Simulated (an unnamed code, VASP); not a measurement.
# One calculation of Si, two programs

INCAR

```
ALGO     = Fast           # electronic algorithm
EDIFF    = 1E-6           # SCF threshold, eV
EDIFFG   = -0.01          # ionic threshold
ENCUT    = 600            # plane-wave cutoff, eV
GGA      = PE             # functional
IBRION   = 2              # ionic algorithm
ISIF     = 3              # what is computed and relaxed
ISMEAR   = 0              # smearing method
LASPH    = T              # aspherical terms in the spheres
LCHARG   = F              # write CHGCAR
LREAL    = F              # projectors in reciprocal space
LWAVE    = F              # write WAVECAR
NELM     = 100            # most SCF steps
NSW      = 100            # ionic steps
PREC     = Accurate       # precision mode
SIGMA    = 0.1            # smearing width, eV
```

The input KPOINTS:

```
k-points
0
Gamma
  30 30 30
```

POSCAR

```
Si
1.0
   -1.2921256512      1.2921256512      4.5592791839
    1.2921256512     -1.2921256512      4.5592791839
    1.2921256512      1.2921256512     -4.5592791839
Si
2
Direct
    0.2500000000      0.7500000000      0.5000000000
    0.5000000000      0.5000000000      0.0000000000
```

Input for the unnamed code:

```yaml
crystal:
  lattice:
    - [-1.2921256512, 1.2921256512, 4.5592791839]
    - [1.2921256512, -1.2921256512, 4.5592791839]
    - [1.2921256512, 1.2921256512, -4.5592791839]
  atoms:
    - { symbol: Si, position: [0.25, 0.75, 0.5] }
    - { symbol: Si, position: [0.5, 0.5, 0.0] }
basis:
  ecutwfc: 420
kpoints:
  mp_grid: { grid: [30, 30, 30] }
hamiltonian:
  xc: pbe
scf:
  occupations: { method: gaussian, width: 0.1 }
output:
  forces: true
  stress: true
  eigenvalues: true
relax:
  adjacent_minimum: "off"
  f_tol: 0.01
  max_steps: 80
  cell: { stress_tol: 0.05 }
```

Alike in both runs: task relaxation of cell and atoms; functional PBE; k mesh 30 × 30 × 30; occupations gaussian, width 0.1 eV; no spin polarisation.

|  | VASP | unnamed code |
| --- | --- | --- |
| version | VASP 6.6.1 | unnamed code |
| potentials or method | VASP PAW PBE potentials, release 64 (Si) | scalar-relativistic, plane waves, PAW |
| plane-wave cutoff (eV) | 600 | 420 |
| valence electrons in the cell | 8 | 8 |

|  | VASP | unnamed code | unnamed code less VASP |
| --- | --- | --- | --- |
| gap on the k mesh at the Fermi level, each at its own relaxed structure (eV) | none | none | - |
| relaxed volume (Å³/atom) | 15.21 | 15.21 | +0.008 |
| relaxed length of the cell vector where the two differ most in proportion (Å) | 5.131 | 5.131 | -0.0003 |

A gap of «none» marks a metal or a gap that the smearing closes.

Time and hardware:

|  | unnamed code | VASP |
| --- | --- | --- |
| wall time | 6.2 min | not given |
| run on | 1 thread | 1 core |
| processor | Arm Neoverse V1 | virtual AMD Turin |
| launch command | `dft run input.yaml --threads 1 --pin off --max-ram 2560MiB --backend cpu --events-out ev --progress --plain --runs-dir out` | `mpirun -np 1 vasp_std > vasp.out` |

Each time is that of a single run on a shared host, so it is rough. The unnamed code's time covers its whole relaxation, of 9 steps. The unnamed code was a development build. These times show the scale of the cost.
